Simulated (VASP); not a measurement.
Write the native input for VASP 6.6.1 that does the following.

| Property | Result |
| --- | --- |
| Task | single point |
| Functional | LDA |
| Potentials or basis | VASP PAW LDA potentials, release 64 (B, N, H) |
| Cutoff | 520 eV |
| k mesh | 2 × 2 × 1 |
| Occupations | gaussian, width 0.02 eV |
| Spin | no spin polarisation |
| Dipole correction | no |
| Further INCAR settings | LREAL = Auto; ALGO = Normal; EDIFF = 1e-06; NBANDS = 53 |

The structure of B9H2N9 lies in POSCAR:

```
B9H2N9
1.0
    7.5300000000      0.0000000000      0.0000000000
   -3.7650000000      6.5211710000      0.0000000000
    0.0000000000      0.0000000000     12.0000000000
B N H
9 9 2
Direct
    0.0037316663      0.0087199063      0.0847405000
    0.0051884342      0.3437102017      0.0861590833
    0.0062326478      0.6814907936      0.0876822500
    0.3392147157      0.0117627647      0.0929751667
    0.3320653075      0.3416015314      0.0966125000
    0.3419248125      0.6814907936      0.0876822500
    0.6716549067      0.0087199063      0.0847405000
    0.6762028905      0.3416015314      0.0966125000
    0.6703067849      0.6739469031      0.0490672500
    0.2276362777      0.1231787972      0.0926482500
    0.2282015020      0.4562444383      0.0889994167
    0.2288034107      0.7909401548      0.0921996667
    0.5622091861      0.1231787972      0.0926482500
    0.5623545475      0.4580424283      0.1149653333
    0.5601029662      0.7902356801      0.0800904167
    0.8948130890      0.1229595114      0.0831685833
    0.8947096030      0.4562444383      0.0889994167
    0.8967993805      0.7902356801      0.0800904167
    0.5866141475      0.5065616283      0.1973453333
    0.6445672360      0.6224678052     -0.0499270000
```

These files were run (other wordings do the same):

INCAR

```
ALGO = Normal
EDIFF = 1E-6
ENCUT = 520
GGA = CA
ISIF = 2
ISMEAR = 0
LASPH = True
LCHARG = False
LREAL = Auto
LWAVE = False
NBANDS = 53
NELM = 100
PREC = Accurate
SIGMA = 0.02
```

KPOINTS

```
k-points
0
Gamma
  2 2 1
```

Potentials or basis: VASP PAW LDA potentials, release 64 (B, N, H).

Run with:

```console
$ cat potpaw_LDA.64/B/POTCAR potpaw_LDA.64/N/POTCAR potpaw_LDA.64/H/POTCAR > POTCAR
$ mpirun -np 1 vasp_std > vasp.out
```

Results of the run:

- Largest force: 0.072 eV/Å
- Band gap on the k mesh: 3.48 eV, direct

Caveat: the k points lie up to 0.48 Å⁻¹ apart.

It took 2 min on 1 thread of Intel(R) Xeon(R) Platinum 8559C (Emerald Rapids), on a shared host, peak memory 0.48 GiB.
